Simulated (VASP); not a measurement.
# Ge (C2/c) in VASP: notebook, part 2 of 2

VASP 6.6.1. The steps go on from the part before.

**3. Single point, revPBE (19.66 Å³/atom)**

This run uses another cell than the first one, of 19.66 Å³/atom.

The input, INCAR:

```
PREC     = Accurate       # precision mode
ENCUT    = 520            # plane-wave cutoff, eV
EDIFF    = 1E-7           # SCF threshold, eV
ISMEAR   = -1             # smearing method
SIGMA    = 0.1            # smearing width, eV
LREAL    = False          # projectors in reciprocal space
LASPH    = True           # aspherical terms in the spheres
NELM     = 60             # most SCF steps
ALGO     = Normal         # electronic algorithm
ISIF     = 2              # what is computed and relaxed
LWAVE    = False          # write WAVECAR
LCHARG   = False          # write CHGCAR
GGA      = RE             # functional
NBANDS   = 21             # bands
```

The input, KPOINTS:

```
Automatic mesh
0
Gamma
  14 14 10
```

The input, POSCAR:

```
Ge
1.0
   -2.6042357847      2.6070597825      1.4398772019
    2.6070597825     -2.6042357847      1.4398772019
    2.6190974593      2.6190974593     -1.4347050448
Ge
2
Direct
    0.9999091455      0.0000908545      1.0000000000
    0.7500908545      0.2499091455      0.5000000000
```

Potentials or basis: VASP PAW PBE potentials, release 64 (Ge_d).

Command:

```
> cat potpaw_PBE.64/Ge_d/POTCAR > POTCAR
> mpirun -np 1 vasp_std > vasp.out
```

OUTCAR:

```text
PREC = Accurate
   ENCUT = 520
   EDIFF = 1E-7
   ISMEAR = -1
   LREAL = False
   LASPH = True
   NELM = 60
   ISIF = 2
   GGA = RE

 ion  position               nearest neighbor table
   1  1.000  0.000  0.000-   2 2.71   2 2.71   2 2.71   2 2.71
   2  0.750  0.250  0.500-   1 2.71   1 2.71   1 2.71   1 2.71

  LATTYP: Found a base centered monoclinic cell.
 ALAT       =     2.8797571731
 B/A-ratio  =     2.5592035806
 C/A-ratio  =     1.3793239435
 COS(beta)  =    -0.3599004077

  Lattice vectors:

 A1 = (  -2.6042357847,   2.6070597825,   1.4398772019)
 A2 = (   2.6070597825,  -2.6042357847,   1.4398772019)
 A3 = (   2.6190974593,   2.6190974593,  -1.4347050448)

Analysis of symmetry for initial positions (statically):
=====================================================================
 Subroutine PRICEL returns:
 Original cell was already a primitive cell.

 Routine SETGRP: Setting up the symmetry group for a
 base centered monoclinic supercell.

 Subroutine GETGRP returns: Found  4 space group operations
 (whereof  2 operations were pure point group operations)
 out of a pool of  4 trial point group operations.

The static configuration has the point symmetry C_2 .
 The point group associated with its full space group is C_2h.

Analysis of symmetry for dynamics (positions and initial velocities):
=====================================================================
 Subroutine PRICEL returns:
 Original cell was already a primitive cell.

 Routine SETGRP: Setting up the symmetry group for a
 base centered monoclinic supercell.

 Subroutine GETGRP returns: Found  4 space group operations
 (whereof  2 operations were pure point group operations)
 out of a pool of  4 trial point group operations.

The dynamic configuration has the point symmetry C_2 .
[... 112 lines left out ...]
   NUPDOWN=      -1.0000    fix difference up-down
   EMIN   =  10.00;   EMAX   =-10.00  energy-range for DOS
   EFERMI =   0.00;   METHOD = LEGACY
   ISMEAR =    -1;   SIGMA  =   0.10  broadening in eV -4-tet -1-fermi 0-gaus
   EFERMI_NEDOS =   21; number of points for ismear=-14 and -15
   IALGO  =     38    algorithm
   IMIX   =      4    mixing-type and parameters
     AMIX     =   0.40;   BMIX     =  1.00
     AMIX_MAG =   1.60;   BMIX_MAG =  1.00
  volume/ion in A,a.u.               =      19.66       132.69
  Fermi-wavevector in a.u.,A,eV,Ry     =   1.461837  2.762471 29.075190  2.136966
  Thomas-Fermi vector in A             =   2.578121
   LORBIT       =      0    0 simple, 1 ext, 2 COOP (PROOUT), +10 PAW based schemes
   GGA     = RE    functional components
   LHFCALC =     F    Hartree Fock is set to
   AEXX    =    0.0000 exact exchange contribution
   IVDW    =     0    specifies the selected vdW correction
   LEPSILON=     F    determine dielectric tensor
   LRPA    =     F    only Hartree local field effects (RPA)
 non-spin polarized calculation
  energy-cutoff  :      520.00
  volume of cell :       39.33
 maximum number of plane-waves:      1080
 NGX is ok and might be reduce to    30

 number of electron      28.0000004 magnetization

 Free energy of the ion-electron system (eV)
  ---------------------------------------------------
  ext. energy  EPLUGINS =         0.00000000
  ---------------------------------------------------
  free energy    TOTEN  =        -7.97039857 eV

  energy without entropy =       -7.94122563  energy(sigma->0) =       -7.95581210

 E-fermi :   6.2163     XC(G=0): -10.9436

 val. band max:        6.2158614993   @ k =   0.1429   0.1429  -0.0000
 cond. band min:       6.2257871354   @ k =  -0.1429   0.2143   0.3000
 fundamental gap:      0.0099256361
 Fermi energy:         6.2162656773

 k-point     1 :       0.0000    0.0000    0.0000
  band No.  band energies     occupation
      1     -18.5132      2.00000
      2     -18.4722      2.00000
      3     -18.4468      2.00000
      4     -18.4433      2.00000
      5     -18.3653      2.00000
      6     -18.3651      2.00000
[... 565 lines left out ...]
     20      15.5229      0.00000
     21      16.9396      0.00000

 [... further k-points ...]

------------------------ aborting loop because EDIFF is reached ----------------------------------------

  FORCE on cell =-STRESS in cart. coord.  units (eV):
  Direction    XX          YY          ZZ          XY          YZ          ZX
  --------------------------------------------------------------------------------------
  -------------------------------------------------------------------------------------
  Total       -0.0370580     -0.0370580      0.0690895     -0.0885933     -0.0039767     -0.0039767
  in kB       -1.5097569     -1.5097569      2.8147273     -3.6093195     -0.1620138     -0.1620137
  external PRESSURE =      -0.0682622 kB  Pullay stress =       0.0000000 kB

 VOLUME and BASIS-vectors are now :
 -----------------------------------------------------------------------------
  energy-cutoff  :      520.00
  volume of cell :       39.33
      direct lattice vectors                 reciprocal lattice vectors
    -2.604235785  2.607059782  1.439877202    -0.000886640  0.191004222  0.347065398
     2.607059782 -2.604235785  1.439877202     0.191004222 -0.000886640  0.347065398
     2.619097459  2.619097459 -1.434705045     0.190802962  0.190802962 -0.000374217

 POSITION                                       TOTAL-FORCE (eV/Angst)
 -----------------------------------------------------------------------------------
     -2.60376      2.60659      1.43988        -0.002563      0.002563     -0.000000
      0.00766      2.61426      0.72252         0.002563     -0.002563      0.000000
 -----------------------------------------------------------------------------------
    total drift:                                0.000000      0.000000     -0.000000

  FREE ENERGIE OF THE ION-ELECTRON SYSTEM (eV)
  ---------------------------------------------------
  free  energy   TOTEN  =        -7.9703985653 eV

  energy  without entropy=       -7.9412256267  energy(sigma->0) =       -7.95581210
```

Wall time 5.6 min (1 thread of Intel Xeon 8481C, shared host); peak memory 0.44 GiB.

What came out:

| Quantity | Value |
| --- | --- |
| Free energy | -7.9704 eV |
| Pressure | 0.0 GPa |
| Largest force | 0.004 eV/Å |
| Band gap on the k mesh | zero (bands 14 and 15 overlap by 4.88 eV) |

Forces on the atoms (eV/Å):
```
Ge  -0.003  0.003  0.000
Ge   0.003 -0.003  0.000
```

Stress tensor (GPa, compression positive):
```
-0.15 -0.36 -0.02
-0.36 -0.15 -0.02
-0.02 -0.02  0.28
```

Levels at points of the mesh, in eV from the Fermi level:
```tsv
k point	band 12	band 13	band 14	band 15	band 16	band 17
(0.00, 0.00, 0.00)	-4.03	-2.14	-2.04	3.47	7.37	7.40
(0.50, 0.00, 0.00)	-6.19	-2.61	-1.79	-1.28	2.56	3.46
(0.50, 0.50, 0.00)	-10.12	0.69	0.70	1.91	1.91	6.91
(0.00, 0.00, 0.50)	-10.15	0.76	0.76	2.00	2.00	6.97
(0.50, 0.00, 0.50)	-6.19	-2.63	-1.80	-1.30	2.55	3.40
(0.50, 0.50, 0.50)	-8.58	-5.50	-5.50	5.63	5.63	10.60
```

Caveat: the PAW data sets were made with another functional, which shifts forces and pressure a little.
